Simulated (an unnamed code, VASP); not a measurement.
# KCl: VASP beside the unnamed code

POSCAR

```
KCl
1.0
    4.4507508772      0.0000000000      0.0000000000
   -2.2253754386      3.8544633256      0.0000000000
    0.0000000000      0.0000000000      7.5201935882
K Cl
2 2
Direct
    0.0000000000      0.0000000000      0.0000000000
    0.0000000000      0.0000000000      0.5000000000
    0.3333333333      0.6666666667      0.2500000000
    0.6666666667      0.3333333333      0.7500000000
```

INCAR.step1

```
  ALGO = Normal
  EDIFF = 1E-5
  ENCUT = 520
  GGA = PE
  ISIF = 2
  ISMEAR = 0
  KPAR = 2
  LASPH = True
  LCHARG = False
  LREAL = False
  LWAVE = True
  NBANDS = 24
  NELM = 60
  PREC = Accurate
  SIGMA = 0.01
```

Contents of INCAR.step2:

```
  ALGO = Normal
  EDIFF = 1E-6
  ENCUT = 520
  GGA = PE
  HFSCREEN = 0.2079
  ISIF = 2
  ISMEAR = 0
  ISTART = 1
  KPAR = 2
  LASPH = True
  LCHARG = False
  LHFCALC = True
  LREAL = False
  LWAVE = False
  NBANDS = 24
  NELM = 60
  PREC = Accurate
  PRECFOCK = Normal
  SIGMA = 0.01
```

KPOINTS

```
k-points
0
Gamma
  6 6 2
```

Input for the unnamed code:

```yaml
crystal:
  lattice:
    - [4.4507508772, 0.0, 0.0]
    - [-2.2253754386, 3.8544633256, 0.0]
    - [0.0, 0.0, 7.5201935882]
  atoms:
    - { symbol: K, position: [0.0, 0.0, 0.0] }
    - { symbol: K, position: [0.0, 0.0, 0.5] }
    - { symbol: Cl, position: [0.3333333333, 0.6666666667, 0.25] }
    - { symbol: Cl, position: [0.6666666667, 0.3333333333, 0.75] }
kpoints:
  mp_grid: { grid: [6, 6, 2] }
  band_path:
    path:
      - [0.0, 0.0, 0.0]
      - [0.5, 0.0, 0.0]
      - [0.3333333333, 0.3333333333, 0.0]
      - [0.0, 0.0, 0.5]
      - [0.5, 0.0, 0.5]
      - [0.3333333333, 0.3333333333, 0.5]
    npoints: 1
hamiltonian:
  xc: hse06
scf:
  occupations: { method: fixed }
  n_extra_bands: 5
output:
  forces: true
  stress: true
  eigenvalues: true
  write_density: true
  write_potential: true
  elf: true
  volumetric_format: npy
```

Change from the starting cell: epitaxial_xy strain +2.5%.

Alike in both runs: task single point; functional HSE06; k mesh 6 × 6 × 2; no spin polarisation.

|  | VASP | unnamed code |
| --- | --- | --- |
| version | VASP 6.6.1 | unnamed code |
| potentials or method | VASP PAW PBE potentials, release 64 (K_sv, Cl) | plane waves, PAW |
| plane-wave cutoff (eV) | 520 | 420 |
| occupations | gaussian, width 0.01 eV | fixed |
| valence electrons in the cell | 32 | 32 |

```tsv
	VASP	unnamed code	unnamed code less VASP
gap on the k mesh at the Fermi level (eV)	6.37	6.37	+0.003
pressure (GPa)	-0.1	-0.1	-0.02
traceless stress, the component that is largest in VASP (GPa)	0.58	0.58	-0.006
```

The unnamed code's warnings: stress exchange threshold loose, stress scf threshold loose.

Time and hardware:

- unnamed code: 41 s of wall time on 4 threads (processor not recorded), started by `dft run input.yaml --threads 4 --pin off --max-ram 3686MiB --backend cpu --events-out ev --progress --plain --runs-dir out`.

Each time is that of a single run on a host shared with other jobs, which can slow it. A time includes anything else that the run computed. The unnamed code was a development build. These times show the scale of the cost.
